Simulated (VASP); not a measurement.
# SiMo3 in VASP: single point with PBE

Aim: the single point of SiMo3 with PBE.

All numbers are computed with VASP 6.6.1; they aren't measurements. Logs are shortened: lines on timing, memory, paths and dates and some standing lists are left out, and cuts for length are marked.

## 1. The cell of the first run

The cell holds a disordered packing, 12 atoms: a = 6.003 Å, b = 6.004 Å, c = 5.056 Å, α = 90.00°, β = 89.99°, γ = 90.00°.

## 2. Single point, PBE

The input, INCAR:

```
SYSTEM = SiMo3
PREC = Accurate
ENCUT = 520
EDIFF = 1E-6
ISMEAR = 0
SIGMA = 0.1
LREAL = .FALSE.
LASPH = .TRUE.
NELM = 100
ALGO = Normal
ISIF = 2
LWAVE = .FALSE.
LCHARG = .FALSE.
GGA = PE
ISYM = 0
NBANDS = 81
```

The input, KPOINTS:

```
Automatic mesh
0
Gamma
  2 2 3
  0.5 0.5 0
```

The input, POSCAR:

```
SiMo3
1.0
    6.0028419195      0.0000207878     -0.0383109602
    0.0000080054      6.0035648692     -0.0103132552
    0.0334862106      0.0087655087      5.0560157075
Si Mo
3 9
Direct
    0.5730280995      0.3406602277      0.6946658366
    0.0730550155      0.8405193249      0.6946294805
    0.0730327790      0.8404861020      0.1946315731
    0.2289012819      0.1793354699      0.9390399821
    0.4118410832      0.9963915049      0.4507475913
    0.2290283214      0.5017282879      0.4505426571
    0.5731871733      0.3402641526      0.1946934070
    0.9171987728      0.5016390196      0.9385330424
    0.4118042802      0.6847141519      0.9390092717
    0.9171321034      0.1792770900      0.4505112757
    0.7343047996     -0.0035530558      0.9387605012
    0.7342150362      0.6848263842      0.4502934922
```

Potentials or basis: VASP PAW PBE potentials, release 64 (Si, Mo_sv).

On the command line:

```sh
$ cat potpaw_PBE.64/Si/POTCAR potpaw_PBE.64/Mo_sv/POTCAR > POTCAR
$ mpirun -np 1 vasp_std > vasp.out
```

OUTCAR:

```text
SYSTEM = SiMo3
   PREC = Accurate
   ENCUT = 520
   EDIFF = 1E-6
   ISMEAR = 0
   LREAL = .FALSE.
   LASPH = .TRUE.
   NELM = 100
   ISIF = 2
   GGA = PE
   ISYM = 0

 ion  position               nearest neighbor table
   1  0.573  0.341  0.695-   7 2.53   7 2.53   6 2.59   8 2.59  10 2.59   9 2.59   5 2.59   4 2.59
                            11 2.59  12 2.59
   2  0.073  0.841  0.695-   3 2.53   3 2.53   5 2.56  11 2.56   8 2.56  10 2.56   6 2.56   9 2.56
                            12 2.56   4 2.56
   3  0.073  0.840  0.195-   2 2.53   2 2.53   9 2.58  12 2.58   4 2.59  10 2.59  11 2.59   6 2.59
                             8 2.59   5 2.59
   4  0.229  0.179  0.939-   2 2.56   3 2.59   1 2.59   7 2.62   8 2.69   5 2.92   5 3.02  10 3.10
                             6 3.14  11 3.17   9 3.17  10 3.19  11 3.23   9 3.23   6 3.23
   5  0.412  0.996  0.451-   2 2.56   3 2.59   1 2.59   7 2.62  12 2.69   4 2.92   4 3.02   9 3.10
                            11 3.14   6 3.17  10 3.17   9 3.19  10 3.23   6 3.23  11 3.23
   6  0.229  0.502  0.451-   2 2.56   3 2.59   1 2.59   7 2.62  10 2.69   9 2.92   9 3.02   8 3.10
                             4 3.14   5 3.17  12 3.17   8 3.20  12 3.23   5 3.23   4 3.23
   7  0.573  0.340  0.195-   1 2.53   1 2.53  11 2.62  10 2.62   5 2.62   4 2.62   8 2.62   6 2.62
                            12 2.62   9 2.62
   8  0.917  0.502  0.939-   2 2.56   3 2.59   1 2.59   7 2.62   4 2.69  12 2.92  12 3.02   6 3.10
                            10 3.14   9 3.17  11 3.17   6 3.20  11 3.23   9 3.23  10 3.23
   9  0.412  0.685  0.939-   2 2.56   3 2.58   1 2.59   7 2.62  11 2.69   6 2.92   6 3.02   5 3.10
                            12 3.14   4 3.17   8 3.17   5 3.19   4 3.23   8 3.23  12 3.23
  10  0.917  0.179  0.451-   2 2.56   3 2.59   1 2.59   7 2.62   6 2.69  11 2.92  11 3.02   4 3.10
                             8 3.14  12 3.17   5 3.17   4 3.19   5 3.23  12 3.23   8 3.23
  11  0.734  0.996  0.939-   2 2.56   3 2.59   1 2.59   7 2.62   9 2.69  10 2.92  10 3.02  12 3.10
                             5 3.14   4 3.17   8 3.17  12 3.19   8 3.23   4 3.23   5 3.23
  12  0.734  0.685  0.450-   2 2.56   3 2.58   1 2.59   7 2.62   5 2.69   8 2.92   8 3.02  11 3.10
                             9 3.14  10 3.17   6 3.17  11 3.19   6 3.23  10 3.23   9 3.23

IMPORTANT INFORMATION: All symmetrisations will be switched off!
NOSYMM: (Re-)initialisation of all symmetry stuff for point group C_1.

----------------------------------------------------------------------------------------

                                     Primitive cell

  volume of cell :     182.2192

  direct lattice vectors                    reciprocal lattice vectors
     6.002841919  0.000020788 -0.038310960     0.166580721 -0.000002117 -0.001103268
     0.000008005  6.003564869 -0.010313255    -0.000002420  0.166567205 -0.000288758
     0.033486211  0.008765509  5.056015708     0.001262228  0.000339748  0.197775247

  length of vectors
     6.002964171  6.003573728  5.056134195     0.166584374  0.166567456  0.197779566

  position of ions in fractional coordinates (direct lattice)
     0.573028099  0.340660228  0.694665837
     0.073055016  0.840519325  0.694629480
     0.073032779  0.840486102  0.194631573
     0.228901282  0.179335470  0.939039982
     0.411841083  0.996391505  0.450747591
     0.229028321  0.501728288  0.450542657
     0.573187173  0.340264153  0.194693407
     0.917198773  0.501639020  0.938533042
     0.411804280  0.684714152  0.939009272
     0.917132103  0.179277090  0.450511276
     0.734304800  0.996446944  0.938760501
     0.734215036  0.684826384  0.450293492

  ion indices of the primitive-cell ions
   primitive index   ion index
                 1           1
                 2           2
                 3           3
                 4           4
                 5           5
                 6           6
                 7           7
                 8           8
                 9           9
                10          10
                11          11
                12          12

----------------------------------------------------------------------------------------

 KPOINTS: Automatic mesh

Automatic generation of k-mesh.
 Grid dimensions read from file:
 generate k-points for:    2    2    3

 Generating k-lattice:

  Cartesian coordinates                     Fractional coordinates (reciprocal lattice)
     0.083290360 -0.000001059 -0.000551634     0.500000000  0.000000000  0.000000000
    -0.000001210  0.083283603 -0.000144379     0.000000000  0.500000000  0.000000000
     0.000420743  0.000113249  0.065925082     0.000000000  0.000000000  0.333333333

  Length of vectors
     0.083292187  0.083283728  0.065926522

  Shift w.r.t. Gamma in fractional coordinates (k-lattice)
     0.500000000  0.500000000  0.000000000

 Subroutine IBZKPT returns following result:
 ===========================================

 Found      6 irreducible k-points:

 Following reciprocal coordinates:
            Coordinates               Weight
  0.250000  0.250000 -0.000000      2.000000
 -0.250000  0.250000  0.000000      2.000000
  0.250000  0.250000  0.333333      2.000000
 -0.250000  0.250000 -0.333333      2.000000
 -0.250000  0.250000  0.333333      2.000000
  0.250000  0.250000 -0.333333      2.000000
   k-points           NKPTS =      6   k-points in BZ     NKDIM =      6   number of bands    NBANDS=     81
   number of dos      NEDOS =    301   number of ions     NIONS =     12
   total plane-waves  NPLWV =  92160
   dimension x,y,z NGX =    48 NGY =   48 NGZ =   40
   dimension x,y,z NGXF=    96 NGYF=   96 NGZF=   80
   ions per type =               3   9
   NGX,Y,Z   is equivalent  to a cutoff of  13.29, 13.29, 13.15 a.u.
   NGXF,Y,Z  is equivalent  to a cutoff of  26.59, 26.58, 26.30 a.u.
 SYSTEM =  SiMo3
   PREC   = accura    normal or accurate (medium, high low for compatibility)
   ISTART =      0    job   : 0-new  1-cont  2-samecut
   ICHARG =      2    charge: 1-file 2-atom 10-const
   ISPIN  =      1    spin polarized calculation?
   LNONCOLLINEAR =      F non collinear calculations
   LSORBIT =      F    spin-orbit coupling
   LASPH  =      T    aspherical Exc in radial PAW
   ENCUT  =  520.0 eV  38.22 Ry    6.18 a.u.  11.16 11.16  9.40*2*pi/ulx,y,z
   NELM   =    100;   NELMIN=  2; NELMDL= -5     # of ELM steps
   EDIFF  = 0.1E-05   stopping-criterion for ELM
   LREAL  =      F    real-space projection
   EDIFFG = 0.1E-04   stopping-criterion for IOM
   NSW    =      0    number of steps for IOM
   IBRION =     -1    ionic relax: 0-MD 1-quasi-New 2-CG
   NFREE  =      0    steps in history (QN), initial steepest desc. (CG)
   ISIF   =      2    stress and relaxation
   ISYM   =      0    0-nonsym 1-usesym 2-fastsym
   POTIM  = 0.5000    time-step for ionic-motion
   TEBEG  =    0.0;   TEEND  =   0.0 temperature during run
   PSTRESS=    0.0 pullay stress
   NELECT =     138.0000    total number of electrons
   NUPDOWN=      -1.0000    fix difference up-down
   EMIN   =  10.00;   EMAX   =-10.00  energy-range for DOS
   EFERMI =   0.00;   METHOD = LEGACY
   ISMEAR =     0;   SIGMA  =   0.10  broadening in eV -4-tet -1-fermi 0-gaus
   EFERMI_NEDOS =   21; number of points for ismear=-14 and -15
   IALGO  =     38    algorithm
   IMIX   =      4    mixing-type and parameters
     AMIX     =   0.40;   BMIX     =  1.00
     AMIX_MAG =   1.60;   BMIX_MAG =  1.00
  volume/ion in A,a.u.               =      15.18       102.47
  Fermi-wavevector in a.u.,A,eV,Ry     =   1.492232  2.819910 30.296876  2.226758
  Thomas-Fermi vector in A             =   2.604786
   LORBIT       =      0    0 simple, 1 ext, 2 COOP (PROOUT), +10 PAW based schemes
   GGA     = PE    functional components
   LHFCALC =     F    Hartree Fock is set to
   AEXX    =    0.0000 exact exchange contribution
   IVDW    =     0    specifies the selected vdW correction
   LEPSILON=     F    determine dielectric tensor
   LRPA    =     F    only Hartree local field effects (RPA)
 non-spin polarized calculation
 Gauss-broadening in eV      SIGMA  =   0.10
  energy-cutoff  :      520.00
  volume of cell :      182.22
 maximum number of plane-waves:      4908
 NGX is ok and might be reduce to    48

 number of electron     138.0000007 magnetization

 Free energy of the ion-electron system (eV)
  ---------------------------------------------------
  ext. energy  EPLUGINS =         0.00000000
  ---------------------------------------------------
  free energy    TOTEN  =      -116.13194459 eV

  energy without entropy =     -116.11684144  energy(sigma->0) =     -116.12439301

 E-fermi :  11.8639     XC(G=0): -12.8927

 val. band max:       11.7389486243   @ k =  -0.2500   0.2500   0.3333
 cond. band min:      11.9679972756   @ k =   0.2500   0.2500  -0.0000
 fundamental gap:      0.2290486513
 Fermi energy:        11.8639288540

 k-point     1 :       0.2500    0.2500   -0.0000
  band No.  band energies     occupation
      1     -49.1512      2.00000
      2     -49.0958      2.00000
      3     -49.0696      2.00000
      4     -49.0582      2.00000
      5     -49.0514      2.00000
      6     -49.0172      2.00000
[... 73 lines left out ...]
     80      14.0816      0.00000
     81      14.1266      0.00000

 k-point     2 :      -0.2500    0.2500    0.0000
  band No.  band energies     occupation
      1     -49.1512      2.00000
      2     -49.0960      2.00000
      3     -49.0696      2.00000
      4     -49.0578      2.00000
      5     -49.0514      2.00000
      6     -49.0173      2.00000
[... 73 lines left out ...]
     80      14.1076      0.00000
     81      14.1291      0.00000
[... 250 lines left out ...]
     80      14.0123      0.00000
     81      14.0691      0.00000

 k-point     6 :       0.2500    0.2500   -0.3333
  band No.  band energies     occupation
      1     -49.1288      2.00000
      2     -49.0880      2.00000
      3     -49.0791      2.00000
      4     -49.0706      2.00000
      5     -49.0393      2.00000
      6     -49.0234      2.00000
[... 73 lines left out ...]
     80      14.0119      0.00000
     81      14.0698      0.00000

------------------------ aborting loop because EDIFF is reached ----------------------------------------

  FORCE on cell =-STRESS in cart. coord.  units (eV):
  Direction    XX          YY          ZZ          XY          YZ          ZX
  --------------------------------------------------------------------------------------
  -------------------------------------------------------------------------------------
  Total        0.5766051      0.5353102      0.5367003     -0.0145247     -0.0033473     -0.0352495
  in kB        5.0698470      4.7067587      4.7189807     -0.1277099     -0.0294311     -0.3099337
  external PRESSURE =       4.8318621 kB  Pullay stress =       0.0000000 kB

 VOLUME and BASIS-vectors are now :
 -----------------------------------------------------------------------------
  energy-cutoff  :      520.00
  volume of cell :      182.22
      direct lattice vectors                 reciprocal lattice vectors
     6.002841919  0.000020788 -0.038310960     0.166580721 -0.000002117 -0.001103268
     0.000008005  6.003564869 -0.010313255    -0.000002420  0.166567205 -0.000288758
     0.033486211  0.008765509  5.056015708     0.001262228  0.000339748  0.197775247

 POSITION                                       TOTAL-FORCE (eV/Angst)
 -----------------------------------------------------------------------------------
      3.46306      2.05128      3.48677        -0.001711     -0.000666      0.002785
      0.46180      5.05220      3.50059        -0.000383      0.000679      0.002618
      0.44493      5.04762      0.97259         0.001367     -0.001223      0.001821
      1.40550      1.08489      4.73718        -0.011651      0.013161     -0.007731
      2.48732      5.98586      2.25293         0.018248     -0.012522     -0.009376
      1.38991      3.01611      2.26400        -0.017116     -0.015839      0.001054
      3.44727      2.04452      0.95890        -0.009508      0.021426     -0.003230
      5.53723      3.01987      4.70493         0.014352     -0.010902      0.010050
      2.50345      4.11897      4.72481         0.022411      0.005395     -0.008828
      5.52049      1.08027      2.24081         0.020365      0.016383     -0.001423
      4.43936      5.99048      4.70798        -0.019756     -0.017426      0.003056
      4.42246      4.11536      2.24150        -0.016617      0.001533      0.009204
 -----------------------------------------------------------------------------------
    total drift:                                0.000071      0.000541     -0.000041

  FREE ENERGIE OF THE ION-ELECTRON SYSTEM (eV)
  ---------------------------------------------------
  free  energy   TOTEN  =      -116.1319445933 eV

  energy  without entropy=     -116.1168414361  energy(sigma->0) =     -116.12439301
```

Run time: 96 s. Hardware: 1 thread of AMD EPYC 9R45 (Zen 5), shared host; peak memory 0.26 GiB.

What came out:

```
Free energy            : -116.1319 eV
Pressure               : 0.5 GPa
Largest force          : 0.027 eV/Å
Band gap on the k mesh : 0.23 eV (least direct gap 0.31 eV)
```

Forces in eV/Å, atoms in the order of the input:
```
Si  -0.002 -0.001  0.003
Si   0.000  0.001  0.003
Si   0.001 -0.001  0.002
Mo  -0.012  0.013 -0.008
Mo   0.018 -0.013 -0.009
Mo  -0.017 -0.016  0.001
Mo  -0.010  0.021 -0.003
Mo   0.014 -0.011  0.010
Mo   0.022  0.005 -0.009
Mo   0.020  0.016 -0.001
Mo  -0.020 -0.017  0.003
Mo  -0.017  0.002  0.009
```

Levels at points of the mesh, in eV from the valence-band top:
```tsv
k point	band 65	band 66	band 67	band 68	band 69	band 70	band 71	band 72	band 73	band 74
(0.25, 0.25, 0.00)	-0.88	-0.72	-0.55	-0.54	-0.37	0.23	0.38	0.81	0.85	1.03
```

Caveat: the k points lie up to 0.52 Å⁻¹ apart.
